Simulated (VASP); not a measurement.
# HfO2 (R3m) in VASP: relaxation of the atoms with PBEsol

Aim: the relaxation of the atoms of HfO2 with PBEsol.

Program: VASP 6.6.1. These are calculated values, not measurements. Logs are shortened: lines on timing, memory, paths and dates and some standing lists are left out, and cuts for length are marked.

## (1) The cell of the first run

Symmetry: R3m, No. 160, trigonal system. Conventional cell: a = 7.082 Å, b = 7.082 Å, c = 8.993 Å, α = 90.00°, β = 90.00°, γ = 120.00°. Within 2.7 Å of Hf (site symmetry 3m) lie 8 O at 2.00 to 2.49 Å. Hf (site symmetry m) has 8 O at 2.11 to 2.32 Å within 2.8 Å. O (site symmetry 3m) has 4 Hf at 2.11 to 2.49 Å and 6 O at 2.51 to 2.60 Å within 2.8 Å. Within 2.7 Å of O (site symmetry m) lie 4 Hf at 2.00 to 2.32 Å and 6 O at 2.51 to 2.60 Å. O (site symmetry m) has 4 Hf at 2.11 to 2.41 Å and 6 O at 2.52 to 2.59 Å within 2.8 Å. O (site symmetry 3m) has 4 Hf at 2.07 to 2.25 Å and 6 O at 2.54 to 2.58 Å within 2.7 Å.

## (2) Relaxation of the atoms, PBEsol

INCAR

```
SYSTEM = HfO2
PREC = Accurate ; ENCUT = 520
EDIFF = 1E-6 ; ISMEAR = 0
SIGMA = 0.01 ; LREAL = .False.
LASPH = .True. ; NELM = 80
ALGO = Normal ; ISIF = 2
LWAVE = .False. ; LCHARG = .False.
GGA = PS ; IBRION = 2
NSW = 100 ; EDIFFG = -0.004
```

KPOINTS

```
Automatic mesh
0
Gamma
  4 4 4
  0 0 0
```

POSCAR

```
HfO2
1.0
    5.0692522205      0.0615707906      0.0615707906
    0.0615707906      5.0692522205      0.0615707906
    0.0615707906      0.0615707906      5.0692522205
Hf O
4 8
Direct
   -0.0042228000     -0.0042228000     -0.0042228000
    0.9957830000      0.4957790000      0.4957840000
    0.4957840000      0.9957830000      0.4957790000
    0.4957790000      0.4957840000      0.9957830000
    0.2727500000      0.2727500000      0.2727500000
    0.2254310000      0.2254320000      0.7661380000
    0.2254320000      0.7661380000      0.2254310000
    0.2727400000      0.7188280000      0.7188270000
    0.7661380000      0.2254310000      0.2254320000
    0.7188270000      0.2727400000      0.7188280000
    0.7188280000      0.7188270000      0.2727400000
    0.7661340000      0.7661340000      0.7661340000
```

Potentials or basis: VASP PAW PBE potentials, release 64 (Hf_pv, O).

Started as:

```console
cat potpaw_PBE.64/Hf_pv/POTCAR potpaw_PBE.64/O/POTCAR > POTCAR
mpirun -np 1 vasp_std > vasp.out
```

OUTCAR:

```text
SYSTEM = HfO2
   PREC = Accurate
   ENCUT = 520
   EDIFF = 1E-6
   ISMEAR = 0
   LREAL = .False.
   LASPH = .True.
   NELM = 80
   ISIF = 2
   GGA = PS
   IBRION = 2
   NSW = 100
   EDIFFG = -0.004

 ion  position               nearest neighbor table
   1  0.996  0.996  0.996-   6 2.00   7 2.00   9 2.00  12 2.07  11 2.41   8 2.41  10 2.41   5 2.49
                             2 3.54   4 3.54   3 3.54   3 3.54   4 3.54   2 3.54   4 3.63   2 3.63
   2  0.996  0.496  0.496-   5 2.11  10 2.11  11 2.11   8 2.18   6 2.24   7 2.24  12 2.25   9 2.32
                             1 3.54   4 3.54   3 3.54   3 3.54   4 3.54   1 3.54   1 3.63   3 3.63
   3  0.496  0.996  0.496-   5 2.11  11 2.11   8 2.11  10 2.18   9 2.24   6 2.24  12 2.25   7 2.32
                             1 3.54   4 3.54   2 3.54   2 3.54   4 3.54   1 3.54   1 3.63   2 3.63
   4  0.496  0.496  0.996-   5 2.11   8 2.11  10 2.11  11 2.18   7 2.24   9 2.24  12 2.25   6 2.32
                             1 3.54   3 3.54   2 3.54   2 3.54   3 3.54   1 3.54   1 3.63   2 3.63
   5  0.273  0.273  0.273-   2 2.11   3 2.11   4 2.11   1 2.49
   6  0.225  0.225  0.766-   1 2.00   2 2.24   3 2.24   4 2.32
   7  0.225  0.766  0.225-   1 2.00   4 2.24   2 2.24   3 2.32
   8  0.273  0.719  0.719-   4 2.11   3 2.11   2 2.18   1 2.41
   9  0.766  0.225  0.225-   1 2.00   3 2.24   4 2.24   2 2.32
  10  0.719  0.273  0.719-   2 2.11   4 2.11   3 2.18   1 2.41
  11  0.719  0.719  0.273-   3 2.11   2 2.11   4 2.18   1 2.41
  12  0.766  0.766  0.766-   1 2.07   2 2.25   3 2.25   4 2.25

  LATTYP: Found a trigonal (rhomboedric) cell.
 ALAT       =     5.0700000000
 COS(alpha) =     0.0244321782

  Lattice vectors:

 A1 = (   5.0692522205,   0.0615707906,   0.0615707906)
 A2 = (   0.0615707906,   5.0692522205,   0.0615707906)
 A3 = (   0.0615707906,   0.0615707906,   5.0692522205)

Analysis of symmetry for initial positions (statically):
=====================================================================
 Subroutine PRICEL returns:
 Original cell was already a primitive cell.

 Routine SETGRP: Setting up the symmetry group for a
 trigonal (rhombohedral) supercell.

 Subroutine GETGRP returns: Found  6 space group operations
 (whereof  6 operations were pure point group operations)
 out of a pool of 12 trial point group operations.

The static configuration has the point symmetry C_3v.

Analysis of symmetry for dynamics (positions and initial velocities):
=====================================================================
 Subroutine PRICEL returns:
 Original cell was already a primitive cell.

 Routine SETGRP: Setting up the symmetry group for a
 trigonal (rhombohedral) supercell.

 Subroutine GETGRP returns: Found  6 space group operations
 (whereof  6 operations were pure point group operations)
 out of a pool of 12 trial point group operations.

The dynamic configuration has the point symmetry C_3v.

 Subroutine INISYM returns: Found  6 space group operations
 (whereof  6 operations are pure point group operations),
 and found     1 'primitive' translations

----------------------------------------------------------------------------------------

                                     Primitive cell

  volume of cell :     130.2090

  direct lattice vectors                    reciprocal lattice vectors
     5.069252221  0.061570791  0.061570791     0.197325276 -0.002367938 -0.002367938
     0.061570791  5.069252221  0.061570791    -0.002367938  0.197325276 -0.002367938
     0.061570791  0.061570791  5.069252221    -0.002367938 -0.002367938  0.197325276

  length of vectors
     5.070000000  5.070000000  5.070000000     0.197353689  0.197353689  0.197353689

  position of ions in fractional coordinates (direct lattice)
     0.995777200  0.995777200  0.995777200
     0.995783000  0.495779000  0.495784000
     0.495784000  0.995783000  0.495779000
     0.495779000  0.495784000  0.995783000
     0.272750000  0.272750000  0.272750000
     0.225431000  0.225432000  0.766138000
     0.225432000  0.766138000  0.225431000
     0.272740000  0.718828000  0.718827000
     0.766138000  0.225431000  0.225432000
     0.718827000  0.272740000  0.718828000
     0.718828000  0.718827000  0.272740000
     0.766134000  0.766134000  0.766134000

  ion indices of the primitive-cell ions
   primitive index   ion index
                 1           1
                 2           2
                 3           3
                 4           4
                 5           5
                 6           6
                 7           7
                 8           8
                 9           9
                10          10
                11          11
                12          12

----------------------------------------------------------------------------------------

 KPOINTS: Automatic mesh

Automatic generation of k-mesh.
 Grid dimensions read from file:
 generate k-points for:    4    4    4

 Generating k-lattice:

  Cartesian coordinates                     Fractional coordinates (reciprocal lattice)
     0.049331319 -0.000591985 -0.000591985     0.250000000 -0.000000000 -0.000000000
    -0.000591985  0.049331319 -0.000591985    -0.000000000  0.250000000 -0.000000000
    -0.000591985 -0.000591985  0.049331319    -0.000000000 -0.000000000  0.250000000

  Length of vectors
     0.049338422  0.049338422  0.049338422

  Shift w.r.t. Gamma in fractional coordinates (k-lattice)
     0.000000000  0.000000000  0.000000000

 Subroutine IBZKPT returns following result:
 ===========================================

 Found     13 irreducible k-points:

 Following reciprocal coordinates:
            Coordinates               Weight
  0.000000  0.000000  0.000000      1.000000
  0.250000  0.000000  0.000000      6.000000
  0.500000  0.000000  0.000000      3.000000
  0.250000  0.250000  0.000000      6.000000
  0.500000  0.250000  0.000000     12.000000
 -0.250000  0.250000  0.000000      6.000000
  0.500000  0.500000  0.000000      3.000000
  0.250000  0.250000  0.250000      2.000000
  0.500000  0.250000  0.250000      6.000000
 -0.250000  0.250000  0.250000      6.000000
  0.500000  0.500000  0.250000      6.000000
 -0.250000  0.500000  0.250000      6.000000
  0.500000  0.500000  0.500000      1.000000
   k-points           NKPTS =     13   k-points in BZ     NKDIM =     13   number of bands    NBANDS=     52
   number of dos      NEDOS =    301   number of ions     NIONS =     12
   total plane-waves  NPLWV =  64000
   dimension x,y,z NGX =    40 NGY =   40 NGZ =   40
   dimension x,y,z NGXF=    80 NGYF=   80 NGZF=   80
   ions per type =               4   8
   NGX,Y,Z   is equivalent  to a cutoff of  13.12, 13.12, 13.12 a.u.
   NGXF,Y,Z  is equivalent  to a cutoff of  26.23, 26.23, 26.23 a.u.
 SYSTEM =  HfO2
   PREC   = accura    normal or accurate (medium, high low for compatibility)
   ISTART =      0    job   : 0-new  1-cont  2-samecut
   ICHARG =      2    charge: 1-file 2-atom 10-const
   ISPIN  =      1    spin polarized calculation?
   LNONCOLLINEAR =      F non collinear calculations
   LSORBIT =      F    spin-orbit coupling
   LASPH  =      T    aspherical Exc in radial PAW
   ENCUT  =  520.0 eV  38.22 Ry    6.18 a.u.   9.43  9.43  9.43*2*pi/ulx,y,z
   NELM   =     80;   NELMIN=  2; NELMDL= -5     # of ELM steps
   EDIFF  = 0.1E-05   stopping-criterion for ELM
   LREAL  =      F    real-space projection
   EDIFFG = -.4E-02   stopping-criterion for IOM
   NSW    =    100    number of steps for IOM
   IBRION =      2    ionic relax: 0-MD 1-quasi-New 2-CG
   NFREE  =      1    steps in history (QN), initial steepest desc. (CG)
   ISIF   =      2    stress and relaxation
   ISYM   =      2    0-nonsym 1-usesym 2-fastsym
   POTIM  = 0.5000    time-step for ionic-motion
   TEBEG  =    0.0;   TEEND  =   0.0 temperature during run
   PSTRESS=    0.0 pullay stress
   NELECT =      88.0000    total number of electrons
   NUPDOWN=      -1.0000    fix difference up-down
   EMIN   =  10.00;   EMAX   =-10.00  energy-range for DOS
   EFERMI =   0.00;   METHOD = LEGACY
   ISMEAR =     0;   SIGMA  =   0.01  broadening in eV -4-tet -1-fermi 0-gaus
   EFERMI_NEDOS =   21; number of points for ismear=-14 and -15
   IALGO  =     38    algorithm
   IMIX   =      4    mixing-type and parameters
     AMIX     =   0.40;   BMIX     =  1.00
     AMIX_MAG =   1.60;   BMIX_MAG =  1.00
  volume/ion in A,a.u.               =      10.85        73.22
  Fermi-wavevector in a.u.,A,eV,Ry     =   1.436665  2.714902 28.082495  2.064005
  Thomas-Fermi vector in A             =   2.555828
   LORBIT       =      0    0 simple, 1 ext, 2 COOP (PROOUT), +10 PAW based schemes
   GGA     = PS    functional components
   LHFCALC =     F    Hartree Fock is set to
   AEXX    =    0.0000 exact exchange contribution
   IVDW    =     0    specifies the selected vdW correction
   LEPSILON=     F    determine dielectric tensor
   LRPA    =     F    only Hartree local field effects (RPA)
 conjugate gradient relaxation of ions
 non-spin polarized calculation
 Gauss-broadening in eV      SIGMA  =   0.01
  energy-cutoff  :      520.00
  volume of cell :      130.21
 maximum number of plane-waves:      3533
 NGX is ok and might be reduce to    40
   NGX = 19   NGY = 19   NGZ = 19

--------------------------------------- Ionic step        1  -------------------------------------------

 number of electron      88.0000007 magnetization

 Free energy of the ion-electron system (eV)
  ---------------------------------------------------
  ext. energy  EPLUGINS =         0.00000000
  ---------------------------------------------------
  free energy    TOTEN  =      -126.64840652 eV

  energy without entropy =     -126.64840652  energy(sigma->0) =     -126.64840652

------------------------ aborting loop because EDIFF is reached ----------------------------------------

  FORCE on cell =-STRESS in cart. coord.  units (eV):
  Direction    XX          YY          ZZ          XY          YZ          ZX
  --------------------------------------------------------------------------------------
  -------------------------------------------------------------------------------------
  Total       -2.5693292     -2.5693292     -2.5693292     -1.8764554     -1.8764554     -1.8764554
  in kB      -31.6147192    -31.6147192    -31.6147192    -23.0891437    -23.0891437    -23.0891437
  external PRESSURE =     -31.6147192 kB  Pullay stress =       0.0000000 kB
[... 119 lines left out ...]
  FREE ENERGIE OF THE ION-ELECTRON SYSTEM (eV)
  ---------------------------------------------------
  free  energy   TOTEN  =      -126.6712302966 eV

  energy  without entropy=     -126.6712302966  energy(sigma->0) =     -126.67123030

[... ionic steps 4 to 23 ...]

--------------------------------------- Ionic step       24  -------------------------------------------

 number of electron      88.0000006 magnetization

------------------------ aborting loop because EDIFF is reached ----------------------------------------

  FORCE on cell =-STRESS in cart. coord.  units (eV):
  Direction    XX          YY          ZZ          XY          YZ          ZX
  --------------------------------------------------------------------------------------
  -------------------------------------------------------------------------------------
  Total       -2.5262266     -2.5262266     -2.5262266     -0.8368234     -0.8368234     -0.8368234
  in kB      -31.0843563    -31.0843563    -31.0843563    -10.2968262    -10.2968262    -10.2968262
  external PRESSURE =     -31.0843563 kB  Pullay stress =       0.0000000 kB
[... 77 lines left out ...]
  energy  without entropy=     -126.6861209405  energy(sigma->0) =     -126.68612094

--------------------------------------- Ionic step       26  -------------------------------------------

 number of electron      88.0000006 magnetization

 Free energy of the ion-electron system (eV)
  ---------------------------------------------------
  ext. energy  EPLUGINS =         0.00000000
  ---------------------------------------------------
  free energy    TOTEN  =      -126.68612080 eV

  energy without entropy =     -126.68612080  energy(sigma->0) =     -126.68612080

 E-fermi :   3.5944     XC(G=0): -12.1024

 val. band max:        3.5075492930   @ k =   0.5000   0.0000   0.0000
 cond. band min:       7.7958025584   @ k =   0.0000   0.0000   0.0000
 fundamental gap:      4.2882532654
 Fermi energy:         3.5943654299

 k-point     1 :       0.0000    0.0000    0.0000
  band No.  band energies     occupation
      1     -25.9694      2.00000
      2     -25.9077      2.00000
      3     -25.9077      2.00000
      4     -25.6530      2.00000
      5     -25.6530      2.00000
      6     -25.6261      2.00000
[... 743 lines left out ...]
  FREE ENERGIE OF THE ION-ELECTRON SYSTEM (eV)
  ---------------------------------------------------
  free  energy   TOTEN  =      -126.6861208034 eV

  energy  without entropy=     -126.6861208034  energy(sigma->0) =     -126.68612080

 reached required accuracy - stopping structural energy minimisation
```

Wall time 29 min (1 thread of Oxide Virtual Turin-like, shared host); peak memory 0.24 GiB.

What came out:

```
Free energy                  : -126.6861 eV
Energy gained by relaxing    : 3.1 meV/atom
Ionic steps                  : 26
Pressure after relaxing      : -3.1 GPa
Largest force after relaxing : 0.004 eV/Å
Band gap on the k mesh       : 4.29 eV (least direct gap 4.30 eV)
```

Forces on the atoms (eV/Å):
```
Hf  -0.001 -0.001 -0.001
Hf  -0.002  0.001  0.001
Hf   0.001 -0.002  0.001
Hf   0.001  0.001 -0.002
O   -0.001 -0.001 -0.001
O    0.000  0.000  0.001
O    0.000  0.001  0.000
O    0.001  0.001  0.001
O    0.001  0.000  0.000
O    0.001  0.001  0.001
O    0.001  0.001  0.001
O   -0.002 -0.002 -0.002
```

The path:
```tsv
step	energy change (eV)	largest force (eV/Å)	pressure (GPa)
1	0.0000	0.8550	-3.16
2	-0.0138	0.5108	-3.40
3	-0.0228	0.2729	-3.35
4	-0.0303	0.1794	-3.37
5	-0.0305	0.1909	-3.36
6	-0.0333	0.1041	-3.32
7	-0.0340	0.1233	-3.29
8	-0.0350	0.0851	-3.23
9	-0.0353	0.0743	-3.19
10	-0.0356	0.0790	-3.12
11	-0.0357	0.0458	-3.14
12	-0.0363	0.0365	-3.12
13	-0.0369	0.0525	-3.08
14	-0.0374	0.0245	-3.06
15	-0.0375	0.0660	-3.05
16	-0.0376	0.0346	-3.07
17	-0.0376	0.0257	-3.06
18	-0.0377	0.0166	-3.09
19	-0.0377	0.0138	-3.08
20	-0.0377	0.0077	-3.09
21	-0.0377	0.0135	-3.10
22	-0.0377	0.0107	-3.11
23	-0.0377	0.0048	-3.11
24	-0.0377	0.0055	-3.11
25	-0.0377	0.0043	-3.12
26	-0.0377	0.0038	-3.12
```

Final structure:
```cif
data_structure
_symmetry_space_group_name_H-M 'P 1'
_symmetry_Int_Tables_number 1
_cell_length_a 5.0700
_cell_length_b 5.0700
_cell_length_c 5.0700
_cell_angle_alpha 88.600
_cell_angle_beta 88.600
_cell_angle_gamma 88.600
_cell_volume 130.21
loop_
_atom_site_label
_atom_site_type_symbol
_atom_site_fract_x
_atom_site_fract_y
_atom_site_fract_z
_atom_site_occupancy
Hf1 Hf 0.98750 0.98750 0.98750 1
Hf2 Hf 0.99854 0.49627 0.49627 1
Hf3 Hf 0.49627 0.99854 0.49627 1
Hf4 Hf 0.49627 0.49627 0.99854 1
O1 O 0.27867 0.27867 0.27867 1
O2 O 0.22592 0.22592 0.77221 1
O3 O 0.22592 0.77221 0.22592 1
O4 O 0.26873 0.71806 0.71806 1
O5 O 0.77221 0.22592 0.22592 1
O6 O 0.71806 0.26873 0.71806 1
O7 O 0.71806 0.71806 0.26873 1
O8 O 0.76326 0.76326 0.76326 1
```

Caveat: the PAW data sets were made with another functional, which shifts forces and pressure a little; spin-orbit coupling is left out, which moves the levels of the heavy elements.
